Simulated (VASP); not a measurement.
# HC8 in VASP: single point with PBE

Aim: the single point of HC8 with PBE.

Program: VASP 6.6.1. These are calculated values, not measurements. Logs are shortened: lines on timing, memory, paths and dates and some standing lists are left out, and cuts for length are marked.

## (1) The cell of the first run

The cell holds a slab with vacuum, 9 atoms: a = 2.526 Å, b = 2.526 Å, c = 27.022 Å, α = 90.00°, β = 90.00°, γ = 120.00°.

## (2) Single point, PBE

File INCAR:

```
SYSTEM = HC8
  ALGO = Normal
  DIPOL = 0.5 0.5 0.363
  EDIFF = 1E-6
  ENCUT = 520
  GGA = PE
  GGA_COMPAT = .FALSE.
  IDIPOL = 3
  ISIF = 2
  ISMEAR = 0
  LASPH = .TRUE.
  LCHARG = .FALSE.
  LDIPOL = .TRUE.
  LREAL = .FALSE.
  LWAVE = .FALSE.
  NBANDS = 26
  NELM = 120
  NELMDL = -8
  PREC = Accurate
  SIGMA = 0.05
```

File KPOINTS:

```
k-points
0
G
  15 15 1
  0 0 0
```

File POSCAR:

```
HC8
1.0
    2.5255210061      0.0000000290      0.0000000000
   -1.2627605281      2.1871653346      0.0000000000
    0.0000000000      0.0000000000     27.0221875550
C H
8 1
Direct
    1.0000000000      0.0000000000      0.2574743941
    0.6666666667      0.3333333333      0.2755117890
    0.6666666667      0.3333333333      0.3330282682
    0.3333333333      0.6666666667      0.3520194200
    0.3333333333      0.6666666667      0.4094383326
    0.0000000000      0.0000000000      0.4282429983
    0.0000000000      0.0000000000      0.4865324092
    0.6666666667      0.3333333333      0.5048677790
    1.0000000000      0.0000000000      0.2164240306
```

Potentials or basis: VASP PAW PBE potentials, release 64 (C, H).

Command:

```console
$ cat potpaw_PBE.64/C/POTCAR potpaw_PBE.64/H/POTCAR > POTCAR
$ mpirun -np 1 vasp_std > vasp.out
```

OUTCAR:

```text
SYSTEM = HC8
   EDIFF = 1E-6
   ENCUT = 520
   GGA = PE
   ISIF = 2
   ISMEAR = 0
   LASPH = .TRUE.
   LREAL = .FALSE.
   NELM = 120
   NELMDL = -8
   PREC = Accurate

 ion  position               nearest neighbor table
   1  0.000  0.000  0.257-   9 1.11   2 1.54   2 1.54   2 1.54
   2  0.667  0.333  0.276-   1 1.54   1 1.54   1 1.54   3 1.55
   3  0.667  0.333  0.333-   4 1.55   4 1.55   4 1.55   2 1.55
   4  0.333  0.667  0.352-   3 1.55   3 1.55   3 1.55   5 1.55
   5  0.333  0.667  0.409-   6 1.54   6 1.54   6 1.54   4 1.55
   6  0.000  0.000  0.428-   5 1.54   5 1.54   5 1.54   7 1.58
   7  0.000  0.000  0.487-   8 1.54   8 1.54   8 1.54   6 1.58
   8  0.667  0.333  0.505-   7 1.54   7 1.54   7 1.54
   9  0.000  0.000  0.216-   1 1.11

  LATTYP: Found a hexagonal cell.
 ALAT       =     2.5255210061
 C/A-ratio  =    10.6996487021

  Lattice vectors:

 A1 = (   2.5255210061,   0.0000000290,   0.0000000000)
 A2 = (  -1.2627605281,   2.1871653346,   0.0000000000)
 A3 = (   0.0000000000,   0.0000000000,  27.0221875550)

Analysis of symmetry for initial positions (statically):
=====================================================================
 Subroutine PRICEL returns:
 Original cell was already a primitive cell.

 Routine SETGRP: Setting up the symmetry group for a
 hexagonal supercell.

 Subroutine GETGRP returns: Found  6 space group operations
 (whereof  6 operations were pure point group operations)
 out of a pool of 24 trial point group operations.

The static configuration has the point symmetry C_3v.

Analysis of symmetry for dynamics (positions and initial velocities):
=====================================================================
 Subroutine PRICEL returns:
 Original cell was already a primitive cell.

 Routine SETGRP: Setting up the symmetry group for a
 hexagonal supercell.

 Subroutine GETGRP returns: Found  6 space group operations
 (whereof  6 operations were pure point group operations)
 out of a pool of 24 trial point group operations.

The dynamic configuration has the point symmetry C_3v.

 Subroutine INISYM returns: Found  6 space group operations
 (whereof  6 operations are pure point group operations),
 and found     1 'primitive' translations

----------------------------------------------------------------------------------------

                                     Primitive cell

  volume of cell :     149.2633

  direct lattice vectors                    reciprocal lattice vectors
     2.525521006  0.000000029  0.000000000     0.395957900  0.228606406  0.000000000
    -1.262760528  2.187165335  0.000000000    -0.000000005  0.457212803  0.000000000
     0.000000000  0.000000000 27.022187555     0.000000000  0.000000000  0.037006626

  length of vectors
     2.525521006  2.525521006 27.022187555     0.457212803  0.457212803  0.037006626

  position of ions in fractional coordinates (direct lattice)
     0.000000000  0.000000000  0.257474394
     0.666666667  0.333333333  0.275511789
     0.666666667  0.333333333  0.333028268
     0.333333333  0.666666667  0.352019420
     0.333333333  0.666666667  0.409438333
     0.000000000  0.000000000  0.428242998
     0.000000000  0.000000000  0.486532409
     0.666666667  0.333333333  0.504867779
     0.000000000  0.000000000  0.216424031

  ion indices of the primitive-cell ions
   primitive index   ion index
                 1           1
                 2           2
                 3           3
                 4           4
                 5           5
                 6           6
                 7           7
                 8           8
                 9           9

----------------------------------------------------------------------------------------

 KPOINTS: k-points

Automatic generation of k-mesh.
 Grid dimensions read from file:
 generate k-points for:   15   15    1

 Generating k-lattice:

  Cartesian coordinates                     Fractional coordinates (reciprocal lattice)
     0.026397193  0.015240427  0.000000000     0.066666667  0.000000000  0.000000000
    -0.000000000  0.030480854  0.000000000     0.000000000  0.066666667  0.000000000
     0.000000000  0.000000000  0.037006626     0.000000000  0.000000000  1.000000000

  Length of vectors
     0.030480854  0.030480854  0.037006626

  Shift w.r.t. Gamma in fractional coordinates (k-lattice)
     0.000000000  0.000000000  0.000000000

 Subroutine IBZKPT returns following result:
 ===========================================

 Found     27 irreducible k-points:

 Following reciprocal coordinates:
            Coordinates               Weight
  0.000000  0.000000  0.000000      1.000000
  0.066667 -0.000000  0.000000      6.000000
  0.133333 -0.000000  0.000000      6.000000
  0.200000  0.000000  0.000000      6.000000
  0.266667 -0.000000  0.000000      6.000000
  0.333333 -0.000000  0.000000      6.000000
[... 16 lines left out ...]
  0.333333  0.200000  0.000000     12.000000
  0.400000  0.200000  0.000000      6.000000
 [... further k-points ...]
   k-points           NKPTS =     27   k-points in BZ     NKDIM =     27   number of bands    NBANDS=     26
   number of dos      NEDOS =    301   number of ions     NIONS =      9
   total plane-waves  NPLWV =  84000
   dimension x,y,z NGX =    20 NGY =   20 NGZ =  210
   dimension x,y,z NGXF=    40 NGYF=   40 NGZF=  420
   ions per type =               8   1
   NGX,Y,Z   is equivalent  to a cutoff of  13.17, 13.17, 12.92 a.u.
   NGXF,Y,Z  is equivalent  to a cutoff of  26.33, 26.33, 25.84 a.u.
 SYSTEM =  HC8
   PREC   = accura    normal or accurate (medium, high low for compatibility)
   ISTART =      0    job   : 0-new  1-cont  2-samecut
   ICHARG =      2    charge: 1-file 2-atom 10-const
   ISPIN  =      1    spin polarized calculation?
   LNONCOLLINEAR =      F non collinear calculations
   LSORBIT =      F    spin-orbit coupling
   LASPH  =      T    aspherical Exc in radial PAW
   ENCUT  =  520.0 eV  38.22 Ry    6.18 a.u.   4.70  4.70 50.24*2*pi/ulx,y,z
   NELM   =    120;   NELMIN=  2; NELMDL= -8     # of ELM steps
   EDIFF  = 0.1E-05   stopping-criterion for ELM
   LREAL  =      F    real-space projection
   EDIFFG = 0.1E-04   stopping-criterion for IOM
   NSW    =      0    number of steps for IOM
   IBRION =     -1    ionic relax: 0-MD 1-quasi-New 2-CG
   NFREE  =      0    steps in history (QN), initial steepest desc. (CG)
   ISIF   =      2    stress and relaxation
   ISYM   =      2    0-nonsym 1-usesym 2-fastsym
   POTIM  = 0.5000    time-step for ionic-motion
   TEBEG  =    0.0;   TEEND  =   0.0 temperature during run
   PSTRESS=    0.0 pullay stress
   NELECT =      33.0000    total number of electrons
   NUPDOWN=      -1.0000    fix difference up-down
   EMIN   =  10.00;   EMAX   =-10.00  energy-range for DOS
   EFERMI =   0.00;   METHOD = LEGACY
   ISMEAR =     0;   SIGMA  =   0.05  broadening in eV -4-tet -1-fermi 0-gaus
   EFERMI_NEDOS =   21; number of points for ismear=-14 and -15
   IALGO  =     38    algorithm
   IMIX   =      4    mixing-type and parameters
     AMIX     =   0.40;   BMIX     =  1.00
     AMIX_MAG =   1.60;   BMIX_MAG =  1.00
  volume/ion in A,a.u.               =      16.58       111.92
  Fermi-wavevector in a.u.,A,eV,Ry     =   0.989909  1.870656 13.332609  0.979919
  Thomas-Fermi vector in A             =   2.121541
   LORBIT       =      0    0 simple, 1 ext, 2 COOP (PROOUT), +10 PAW based schemes
   GGA     = PE    functional components
   LHFCALC =     F    Hartree Fock is set to
   AEXX    =    0.0000 exact exchange contribution
   IVDW    =     0    specifies the selected vdW correction
   LEPSILON=     F    determine dielectric tensor
   LRPA    =     F    only Hartree local field effects (RPA)
 non-spin polarized calculation
 Gauss-broadening in eV      SIGMA  =   0.05
  energy-cutoff  :      520.00
  volume of cell :      149.26
 maximum number of plane-waves:      4073
 NGX is ok and might be reduce to    20

 number of electron      32.9999999 magnetization

 dipolmoment           0.000000      0.000000      0.112026 electrons x Angstroem

 Free energy of the ion-electron system (eV)
  ---------------------------------------------------
  ext. energy  EPLUGINS =         0.00000000
  ---------------------------------------------------
  free energy    TOTEN  =       -74.07424105 eV

  energy without entropy =      -74.06390128  energy(sigma->0) =      -74.06907116

 E-fermi :   0.8778     XC(G=0):  -4.9000

 val. band max:        0.8760755043   @ k =   0.2667  -0.0000   0.0000
 cond. band min:       0.8858054243   @ k =   0.0000   0.0000   0.0000
 fundamental gap:      0.0097299200
 Fermi energy:         0.8778477380

 k-point     1 :       0.0000    0.0000    0.0000
  band No.  band energies     occupation
      1     -21.4896      2.00000
      2     -20.2390      2.00000
      3     -18.5175      2.00000
      4     -16.5690      2.00000
      5     -12.4964      2.00000
      6      -9.5164      2.00000
[... 18 lines left out ...]
     25       6.6840      0.00000
     26       7.0659      0.00000

 k-point     2 :       0.0667   -0.0000    0.0000
  band No.  band energies     occupation
      1     -21.3809      2.00000
      2     -20.1317      2.00000
      3     -18.4126      2.00000
      4     -16.4684      2.00000
      5     -12.4001      2.00000
      6      -9.4328      2.00000
[... 18 lines left out ...]
     25       6.8014      0.00000
[... 608 lines left out ...]
     25       9.7973      0.00000
     26      10.1864      0.00000

 k-point    24 :       0.4000    0.2000    0.0000
  band No.  band energies     occupation
      1     -15.4355      2.00000
      2     -14.9838      2.00000
      3     -14.0687      2.00000
      4     -13.1731      2.00000
      5     -12.2403      2.00000
      6     -11.8021      2.00000
[... 18 lines left out ...]
     25      10.0275      0.00000
     26      10.4126      0.00000

 [... further k-points ...]

------------------------ aborting loop because EDIFF is reached ----------------------------------------

 vacuum level on the upper side and lower side of the slab       (xc-potential included)         1.574        -2.036

  FORCE on cell =-STRESS in cart. coord.  units (eV):
  Direction    XX          YY          ZZ          XY          YZ          ZX
  --------------------------------------------------------------------------------------
  -------------------------------------------------------------------------------------
  Total        0.1641693      0.1641693     -1.7044394      0.0000000      0.0000000      0.0000000
  in kB        1.7621764      1.7621764    -18.2952790      0.0000000      0.0000000      0.0000000
  external PRESSURE =      -4.9236421 kB  Pullay stress =       0.0000000 kB

 VOLUME and BASIS-vectors are now :
 -----------------------------------------------------------------------------
  energy-cutoff  :      520.00
  volume of cell :      149.26
      direct lattice vectors                 reciprocal lattice vectors
     2.525521006  0.000000029  0.000000000     0.395957900  0.228606406  0.000000000
    -1.262760528  2.187165335  0.000000000    -0.000000005  0.457212803  0.000000000
     0.000000000  0.000000000 27.022187555     0.000000000  0.000000000  0.037006626

 POSITION                                       TOTAL-FORCE (eV/Angst)
 -----------------------------------------------------------------------------------
      0.00000      0.00000      6.95752        -0.000000      0.000000     -0.010492
      1.26276      0.72906      7.44493         0.000000     -0.000000     -0.003665
      1.26276      0.72906      8.99915        -0.000000     -0.000000      0.020115
     -0.00000      1.45811      9.51233         0.000000     -0.000000     -0.078897
     -0.00000      1.45811     11.06392        -0.000000      0.000000      0.284705
      0.00000      0.00000     11.57206        -0.000000      0.000000     -0.314332
      0.00000      0.00000     13.14717        -0.000000      0.000000      4.027702
      1.26276      0.72906     13.64263        -0.000000     -0.000000     -3.910356
      0.00000      0.00000      5.84825        -0.000000      0.000000     -0.014779
 -----------------------------------------------------------------------------------
    total drift:                               -0.000000      0.000000     -0.000086

  FREE ENERGIE OF THE ION-ELECTRON SYSTEM (eV)
  ---------------------------------------------------
  free  energy   TOTEN  =       -74.0742410491 eV

  energy  without entropy=      -74.0639012798  energy(sigma->0) =      -74.06907116

 vacuum level on the upper side and lower side of the slab         6.194         2.523
```

It took 4.7 min on 1 thread of Intel Xeon (Emerald Rapids), shared host; peak memory 0.3 GiB.

Results:

| Quantity | Value |
| --- | --- |
| Free energy | -74.0742 eV |
| Largest force | 4.028 eV/Å |
| Band gap on the k mesh | zero (an odd number of electrons rules out a gap without spin polarisation) |

Forces on the atoms (eV/Å):
```
C    0.000  0.000 -0.010
C    0.000  0.000 -0.004
C    0.000  0.000  0.020
C    0.000  0.000 -0.079
C    0.000  0.000  0.285
C    0.000  0.000 -0.314
C    0.000  0.000  4.028
C    0.000  0.000 -3.910
H    0.000  0.000 -0.015
```

Caveat: an odd number of electrons without spin polarisation forces a metal; a magnetic or distorted state may lie lower.
